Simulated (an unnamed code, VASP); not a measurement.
## Two plane-wave programs on Hf3TiN4

```xyz
8
Lattice="3.1134 0.0000 0.0000 -1.5567 2.6963 0.0000 0.0000 0.0000 10.7452" Properties=species:S:1:pos:R:3 pbc="T T T"
Hf    1.5567    0.8988    5.3726
Hf    0.0000    1.7975    8.1229
Hf    0.0000    1.7975    2.6223
Ti    1.5567    0.8988    0.0000
N     0.0000    0.0000    6.7425
N     0.0000    0.0000    1.2727
N     0.0000    0.0000    9.4725
N     0.0000    0.0000    4.0026
```

Alike in both runs: task single point; functional PBE; k mesh 6 × 6 × 2; occupations gaussian, width 0.1 eV; no spin polarisation.

|  | VASP | unnamed code |
| --- | --- | --- |
| version | VASP 6.6.1 | unnamed code |
| potentials or method | VASP PAW PBE potentials, release 64 (Hf_pv, Ti_sv, N) | scalar-relativistic, plane waves, PAW |
| plane-wave cutoff (eV) | 520 | 420 |
| valence electrons in the cell | 62 | 110 |

The unnamed code gave:

- gap on the k mesh at the Fermi level (eV): none
- pressure (GPa): 0.1
- traceless stress, the component that is largest in VASP (GPa): 1.04
- rms of the force components (eV/Å): 0.023

Task: Which values does VASP return?

Result: gap on the k mesh at the Fermi level (eV): none; pressure (GPa): -1.7; traceless stress, the component that is largest in VASP (GPa): 1.04; rms of the force components (eV/Å): 0.031.

Atom by atom the forces differ by 0.034 eV/Å (rms over components). A gap of «none» marks a metal or a gap that the smearing closes. VASP's potentials hold 62 valence electrons a cell and the unnamed code's 110, so a difference there can come from the potentials and not from the codes.

The k mesh is coarse, so the values compare programs but aren't converged. Neither program's run includes spin-orbit coupling.

Run times:

|  | VASP | unnamed code |
| --- | --- | --- |
| wall time | not given | 3 s |
| run on | 1 core | 4 threads |
| processor | Intel Xeon Platinum 8488C (Sapphire Rapids) | Arm Neoverse V1 |
| launch command | `mpirun -np 1 vasp_std > vasp.out` | `dft run input.yaml --threads 4 --pin off --max-ram 8192MiB --backend cpu --events-out ev --progress --plain --runs-dir out` |

Each time is that of a single run on a shared host, so it is rough. A run may also have computed things that aren't shown. The unnamed code was a development build. These times show the scale of the cost.
